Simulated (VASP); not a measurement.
# AlSi16C16 (a cell with a defect) in VASP: notebook

AlSi16C16 (a cell with a defect) is run at these levels: PBE; tasks: single point.

All numbers are computed with VASP 6.6.1; they aren't measurements. Logs are shortened: lines on timing, memory, paths and dates and some standing lists are left out, and cuts for length are marked.

**1. The cell of the first run**

The cell holds a defect, 33 atoms: a = 6.188 Å, b = 6.188 Å, c = 10.129 Å, α = 90.00°, β = 90.00°, γ = 120.00°.

**2. Single point, PBE**

File INCAR:

```
  PREC = Accurate
  ENCUT = 520
  EDIFF = 1E-6
  ISMEAR = -1
  SIGMA = 0.01
  LREAL = Auto
  LASPH = True
  NELM = 120
  ALGO = Normal
  ISIF = 2
  LWAVE = False
  LCHARG = False
  GGA = PE
  NBANDS = 88
  NELECT = 130.0
  GGA_COMPAT = False
```

File KPOINTS:

```
regular mesh
0
Gamma
  1 1 1
```

File POSCAR:

```
AlSi16C16
1.0
    6.1879230296      0.0000000560      0.0000000000
   -3.0939615633      5.3588985123      0.0000000000
    0.0000000000      0.0000000000     10.1287833600
Si C Al
16 16 1
Direct
    0.3368113751      0.1622663906      0.9552910542
    0.1661272739      0.3329738505      0.4335583144
   -0.0100962307     -0.0194977168      0.6775242135
   -0.0038989391     -0.0070422112      0.1895323661
    0.3368388900      0.6743911281      0.9552963250
    0.1678348313      0.8338346131      0.4351460529
   -0.0101018039      0.5092269546      0.6775130732
   -0.0038928758      0.5029783295      0.1895251940
    0.8247591748      0.1622926223      0.9552501030
    0.6652581508      0.3312712175      0.4351454752
    0.4994795277     -0.0003365973      0.6865271788
    0.4994702543     -0.0003466460      0.1993965116
    0.8328262514      0.6663262958      0.9526598338
    0.6652699543      0.8338304437      0.4351492651
    0.5186269368      0.5092129101      0.6775125877
    0.5061524635      0.5029918696      0.1895211006
    0.3308743467      0.1682234909      0.7508960180
    0.1661085091      0.3329670994      0.2463067612
   -0.0010585249     -0.0013921343      0.4961251105
   -0.0009211075     -0.0010828115      0.0012035063
    0.3308916358      0.6624872022      0.7508929731
    0.1682102860      0.8340216092      0.2508095043
   -0.0010622584      0.5001545162      0.4961157474
   -0.0009054823      0.5000005765      0.0011954617
    0.8366621050      0.1682445733      0.7508990440
    0.6650724457      0.3308890625      0.2508131219
    0.4994651667     -0.0003487491      0.4998474410
    0.4995000053     -0.0003234988      0.0094419115
    0.8327999251      0.6663141481      0.7471216683
    0.6650749495      0.8340186652      0.2508172938
    0.5004904700      0.5001614890      0.4961247484
    0.5002216685      0.5000173022      0.0011944746
    0.1661819582      0.3330150150      0.8211388541
```

Potentials or basis: VASP PAW PBE potentials, release 64 (Si, C, Al).

Started as:

```bash
cat potpaw_PBE.64/Si/POTCAR potpaw_PBE.64/C/POTCAR potpaw_PBE.64/Al/POTCAR > POTCAR
mpirun -np 1 vasp_gam > vasp.out
```

OUTCAR:

```text
PREC = Accurate
   ENCUT = 520
   EDIFF = 1E-6
   ISMEAR = -1
   LREAL = Auto
   LASPH = True
   NELM = 120
   ISIF = 2
   GGA = PE
   NELECT = 130.0

 ion  position               nearest neighbor table
   1  0.337  0.162  0.955-  28 1.83  20 1.87  32 1.87  17 2.07  33 2.28  16 2.99   4 2.99   5 3.02
                             9 3.02  12 3.03  13 3.09  13 3.09
   2  0.166  0.333  0.434-  18 1.90  31 1.90  23 1.90  19 1.90   4 3.07   8 3.07  16 3.07  10 3.09
                             6 3.09  14 3.09  14 3.09   6 3.09  10 3.09   7 3.11  15 3.11   3 3.11
   3  0.990  0.981  0.678-  29 1.83  19 1.84  17 1.98  25 1.98  33 2.38   7 2.92  15 2.92   6 3.01
                            14 3.01  11 3.10  11 3.10   2 3.11
   4  0.996  0.993  0.190-  30 1.88  22 1.88  20 1.91  18 1.91  13 2.97   1 2.99   9 2.99  16 3.03
                             8 3.03  14 3.06   6 3.06   2 3.07  12 3.10  12 3.10
   5  0.337  0.674  0.955-  28 1.83  24 1.87  32 1.87  21 2.07  33 2.28  16 2.99   8 2.99   1 3.02
                             9 3.02  12 3.03  13 3.09  13 3.09
   6  0.168  0.834  0.435-  22 1.87  19 1.89  23 1.89  27 1.89  12 2.98   7 3.01   3 3.01   4 3.06
                             8 3.06  10 3.08  14 3.08   2 3.09   2 3.09  11 3.11  14 3.11  10 3.11
   7  0.990  0.509  0.678-  29 1.83  23 1.84  25 1.98  21 1.98  33 2.38  15 2.92   3 2.92   6 3.01
                            10 3.01  11 3.10  11 3.10   2 3.11
   8  0.996  0.503  0.190-  26 1.88  22 1.88  24 1.91  18 1.91  13 2.97   5 2.99   9 2.99  16 3.03
                             4 3.03  10 3.06   6 3.06   2 3.07  12 3.10  12 3.10
   9  0.825  0.162  0.955-  28 1.83  20 1.87  24 1.87  25 2.07  33 2.28   8 2.99   4 2.99   5 3.02
                             1 3.02  12 3.03  13 3.09  13 3.09
  10  0.665  0.331  0.435-  26 1.87  31 1.89  23 1.89  27 1.89  12 2.98  15 3.01   7 3.01  16 3.06
                             8 3.06   6 3.08  14 3.08   2 3.09   2 3.09  11 3.10  14 3.11   6 3.11
  11  0.499  1.000  0.687-  27 1.89  17 1.92  21 1.92  25 1.92  15 3.10   7 3.10   3 3.10   3 3.10
                             7 3.10  15 3.10  10 3.10  14 3.11   6 3.11
  12  0.499  1.000  0.199-  26 1.85  30 1.85  22 1.85  28 1.92  10 2.98  14 2.98   6 2.98   5 3.03
                             1 3.03   9 3.03   4 3.10   8 3.10  16 3.10  16 3.10   8 3.10   4 3.10
  13  0.833  0.666  0.953-  24 1.85  20 1.85  32 1.85  29 2.08   8 2.97   4 2.97  16 2.97   1 3.09
                             5 3.09   9 3.09   9 3.09   5 3.09   1 3.09
  14  0.665  0.834  0.435-  30 1.87  31 1.89  19 1.89  27 1.89  12 2.98  15 3.01   3 3.01   4 3.06
                            16 3.06   6 3.08  10 3.08   2 3.09   2 3.09  11 3.11  10 3.11   6 3.11
  15  0.519  0.509  0.678-  29 1.83  31 1.84  17 1.98  21 1.98  33 2.38   7 2.92   3 2.92  10 3.01
                            14 3.01  11 3.10  11 3.10   2 3.11
  16  0.506  0.503  0.190-  26 1.88  30 1.88  32 1.91  18 1.91  13 2.97   5 2.99   1 2.99   4 3.03
                             8 3.03  10 3.06  14 3.06   2 3.07  12 3.10  12 3.10
  17  0.331  0.168  0.751-  33 1.90  11 1.92   3 1.98  15 1.98   1 2.07
  18  0.166  0.333  0.246-   2 1.90   4 1.91   8 1.91  16 1.91
  19  0.999  0.999  0.496-   3 1.84   6 1.89  14 1.89   2 1.90
  20  0.999  0.999  0.001-  13 1.85   9 1.87   1 1.87   4 1.91  33 2.56
  21  0.331  0.662  0.751-  33 1.90  11 1.92   7 1.98  15 1.98   5 2.07
  22  0.168  0.834  0.251-  12 1.85   6 1.87   4 1.88   8 1.88
  23  0.999  0.500  0.496-   7 1.84  10 1.89   6 1.89   2 1.90
  24  0.999  0.500  0.001-  13 1.85   9 1.87   5 1.87   8 1.91  33 2.56
  25  0.837  0.168  0.751-  33 1.90  11 1.92   3 1.98   7 1.98   9 2.07
  26  0.665  0.331  0.251-  12 1.85  10 1.87  16 1.88   8 1.88
  27  0.499  1.000  0.500-  11 1.89  10 1.89  14 1.89   6 1.89
  28  0.500  1.000  0.009-   1 1.83   5 1.83   9 1.83  12 1.92
  29  0.833  0.666  0.747-  15 1.83   3 1.83   7 1.83  13 2.08
  30  0.665  0.834  0.251-  12 1.85  14 1.87   4 1.88  16 1.88
  31  0.500  0.500  0.496-  15 1.84  10 1.89  14 1.89   2 1.90
  32  0.500  0.500  0.001-  13 1.85   1 1.87   5 1.87  16 1.91  33 2.56
  33  0.166  0.333  0.821-  21 1.90  17 1.90  25 1.90   9 2.28   1 2.28   5 2.28  15 2.38   7 2.38
                             3 2.38  32 2.56  24 2.56  20 2.56

  LATTYP: Found a hexagonal cell.
 ALAT       =     6.1879230296
 C/A-ratio  =     1.6368631787

  Lattice vectors:

 A1 = (   6.1879230296,   0.0000000560,   0.0000000000)
 A2 = (  -3.0939615633,   5.3588985123,   0.0000000000)
 A3 = (   0.0000000000,   0.0000000000,  10.1287833600)

Analysis of symmetry for initial positions (statically):
=====================================================================
 Subroutine PRICEL returns:
 Original cell was already a primitive cell.

 Routine SETGRP: Setting up the symmetry group for a
 hexagonal supercell.

 Subroutine GETGRP returns: Found  1 space group operations
 (whereof  1 operations were pure point group operations)
 out of a pool of 24 trial point group operations.

The static configuration has the point symmetry C_1 .

Analysis of symmetry for dynamics (positions and initial velocities):
[... 113 lines left out ...]
     0.161605112  0.093302757  0.000000000     1.000000000  0.000000000  0.000000000
    -0.000000002  0.186605511  0.000000000    -0.000000000  1.000000000  0.000000000
     0.000000000  0.000000000  0.098728541     0.000000000  0.000000000  1.000000000

  Length of vectors
     0.186605511  0.186605511  0.098728541

  Shift w.r.t. Gamma in fractional coordinates (k-lattice)
     0.000000000  0.000000000  0.000000000

 Subroutine IBZKPT returns following result:
 ===========================================

 Found      1 irreducible k-points:

 Following reciprocal coordinates:
            Coordinates               Weight
  0.000000  0.000000  0.000000      1.000000
   k-points           NKPTS =      1   k-points in BZ     NKDIM =      1   number of bands    NBANDS=     88
   number of dos      NEDOS =    301   number of ions     NIONS =     33
   total plane-waves  NPLWV = 184320
   dimension x,y,z NGX =    48 NGY =   48 NGZ =   80
   dimension x,y,z NGXF=    96 NGYF=   96 NGZF=  160
   ions per type =              16  16   1
   NGX,Y,Z   is equivalent  to a cutoff of  12.90, 12.90, 13.13 a.u.
   NGXF,Y,Z  is equivalent  to a cutoff of  25.79, 25.79, 26.26 a.u.
 SYSTEM =  unknown system
   PREC   = accura    normal or accurate (medium, high low for compatibility)
   ISTART =      0    job   : 0-new  1-cont  2-samecut
   ICHARG =      2    charge: 1-file 2-atom 10-const
   ISPIN  =      1    spin polarized calculation?
   LNONCOLLINEAR =      F non collinear calculations
   LSORBIT =      F    spin-orbit coupling
   LASPH  =      T    aspherical Exc in radial PAW
   ENCUT  =  520.0 eV  38.22 Ry    6.18 a.u.  11.51 11.51 18.83*2*pi/ulx,y,z
   NELM   =    120;   NELMIN=  2; NELMDL= -5     # of ELM steps
   EDIFF  = 0.1E-05   stopping-criterion for ELM
   LREAL  =      T    real-space projection
   EDIFFG = 0.1E-04   stopping-criterion for IOM
   NSW    =      0    number of steps for IOM
   IBRION =     -1    ionic relax: 0-MD 1-quasi-New 2-CG
   NFREE  =      0    steps in history (QN), initial steepest desc. (CG)
   ISIF   =      2    stress and relaxation
   ISYM   =      2    0-nonsym 1-usesym 2-fastsym
   POTIM  = 0.5000    time-step for ionic-motion
   TEBEG  =    0.0;   TEEND  =   0.0 temperature during run
   PSTRESS=    0.0 pullay stress
   NELECT =     130.0000    total number of electrons
   NUPDOWN=      -1.0000    fix difference up-down
   EMIN   =  10.00;   EMAX   =-10.00  energy-range for DOS
   EFERMI =   0.00;   METHOD = LEGACY
   ISMEAR =    -1;   SIGMA  =   0.01  broadening in eV -4-tet -1-fermi 0-gaus
   EFERMI_NEDOS =   21; number of points for ismear=-14 and -15
   IALGO  =     38    algorithm
   IMIX   =      4    mixing-type and parameters
     AMIX     =   0.40;   BMIX     =  1.00
     AMIX_MAG =   1.60;   BMIX_MAG =  1.00
  volume/ion in A,a.u.               =      10.18        68.68
  Fermi-wavevector in a.u.,A,eV,Ry     =   1.193063  2.254562 19.366523  1.423399
  Thomas-Fermi vector in A             =   2.329086
   LORBIT       =      0    0 simple, 1 ext, 2 COOP (PROOUT), +10 PAW based schemes
   GGA     = PE    functional components
   LHFCALC =     F    Hartree Fock is set to
   AEXX    =    0.0000 exact exchange contribution
   IVDW    =     0    specifies the selected vdW correction
   LEPSILON=     F    determine dielectric tensor
   LRPA    =     F    only Hartree local field effects (RPA)
 non-spin polarized calculation
  energy-cutoff  :      520.00
  volume of cell :      335.88
 maximum number of plane-waves:      4519
 NGX is ok and might be reduce to    48

 number of electron     129.9999999 magnetization

 Free energy of the ion-electron system (eV)
  ---------------------------------------------------
  ext. energy  EPLUGINS =         0.00000000
  ---------------------------------------------------
  free energy    TOTEN  =      -228.34091459 eV

  energy without entropy =     -228.34091458  energy(sigma->0) =     -228.34091459

 E-fermi :  10.0613     XC(G=0): -11.3523

 val. band max:        9.8461891303   @ k =   0.0000   0.0000   0.0000
 cond. band min:      10.2843011667   @ k =   0.0000   0.0000   0.0000
 fundamental gap:      0.4381120364
 Fermi energy:        10.0612991315

 k-point     1 :       0.0000    0.0000    0.0000
  band No.  band energies     occupation
      1      -7.1309      2.00000
      2      -5.8333      2.00000
      3      -5.7762      2.00000
      4      -3.7674      2.00000
      5      -3.7671      2.00000
      6      -3.5239      2.00000
[... 69 lines left out ...]
     76      12.7972      0.00000
     77      13.1301      0.00000
 [bands above 77 left out]

------------------------ aborting loop because EDIFF is reached ----------------------------------------

  FORCE on cell =-STRESS in cart. coord.  units (eV):
  Direction    XX          YY          ZZ          XY          YZ          ZX
  --------------------------------------------------------------------------------------
  -------------------------------------------------------------------------------------
  Total       22.3431674     22.3341111     -6.7326233      0.0001064      0.0036507      0.0040933
  in kB      106.5804627    106.5372629    -32.1156844      0.0005076      0.0174142      0.0195259
  external PRESSURE =      60.3340138 kB  Pullay stress =       0.0000000 kB

 VOLUME and BASIS-vectors are now :
 -----------------------------------------------------------------------------
  energy-cutoff  :      520.00
  volume of cell :      335.88
      direct lattice vectors                 reciprocal lattice vectors
     6.187923030  0.000000056  0.000000000     0.161605112  0.093302757  0.000000000
    -3.093961563  5.358898512  0.000000000    -0.000000002  0.186605511  0.000000000
     0.000000000  0.000000000 10.128783360     0.000000000  0.000000000  0.098728541

 POSITION                                       TOTAL-FORCE (eV/Angst)
 -----------------------------------------------------------------------------------
      1.58212      0.86957      9.67594        -0.002304      0.002808     -0.002887
     -0.00223      1.78437      4.39142        -0.002125     -0.001158     -0.001356
      3.09181      5.25441      6.86250        -0.001325      0.007459     -0.003716
      3.09162      5.32116      1.91973         0.001057      0.010666      0.012430
     -0.00221      3.61399      9.67599         0.000522     -0.003951     -0.003907
     -1.54130      4.46844      4.40750        -0.005509     -0.003940      0.011597
[... 25 lines left out ...]
      1.54830      2.67954      0.01210        -0.001580     -0.001588     -0.007982
     -0.00201      1.78459      8.31714        -0.001789     -0.000461      0.001240
 -----------------------------------------------------------------------------------
    total drift:                                0.024503      0.023597      0.051914

  FREE ENERGIE OF THE ION-ELECTRON SYSTEM (eV)
  ---------------------------------------------------
  free  energy   TOTEN  =      -228.3409145853 eV

  energy  without entropy=     -228.3409145849  energy(sigma->0) =     -228.34091459
```

It took 2.2 min on 1 thread of Intel Xeon 8259CL, shared host; peak memory 0.37 GiB.

What came out:

* Free energy: -228.3409 eV
* Largest force: 0.023 eV/Å

Forces in eV/Å, atoms in the order of the input:
```
Si  -0.002  0.003 -0.003
Si  -0.002 -0.001 -0.001
Si  -0.001  0.007 -0.004
Si   0.001  0.011  0.012
Si   0.001 -0.004 -0.004
Si  -0.006 -0.004  0.012
Si   0.007 -0.005 -0.003
Si   0.009 -0.005  0.013
Si   0.000  0.001 -0.001
Si   0.001  0.005  0.010
Si   0.001 -0.001  0.010
Si  -0.001 -0.001 -0.004
Si  -0.003 -0.002  0.001
Si   0.004 -0.003  0.011
Si  -0.009 -0.003  0.000
Si  -0.012 -0.008  0.012
C    0.019 -0.013 -0.003
C    0.006  0.005 -0.005
C    0.003  0.004  0.013
C    0.003  0.004 -0.011
C   -0.002  0.021 -0.003
C   -0.008 -0.006 -0.011
C    0.004  0.000  0.014
C    0.005  0.002 -0.010
C   -0.018 -0.010 -0.002
C   -0.001  0.009 -0.013
C    0.001  0.001 -0.008
C   -0.002  0.000 -0.018
C    0.004  0.002 -0.005
C    0.008 -0.005 -0.013
C   -0.003 -0.002  0.020
C   -0.002 -0.002 -0.008
Al  -0.002  0.000  0.001
```

Levels at points of the mesh, in eV from the Fermi level:
```csv
k point,band 61,band 62,band 63,band 64,band 65,band 66,band 67,band 68,band 69,band 70
"(0.00, 0.00, 0.00)",-2.19,-1.38,-1.36,-1.36,-0.22,0.22,0.22,0.45,0.70,0.70
```

Caveat: the k points lie up to 1.17 Å⁻¹ apart, too coarse for converged energies, forces and pressures; the cell carries a net charge on a neutralising background, which shifts energy and pressure; the cell is charged against a uniform background, so pressure and absolute levels hang on convention.

(Part 1 of 2 ends here.)
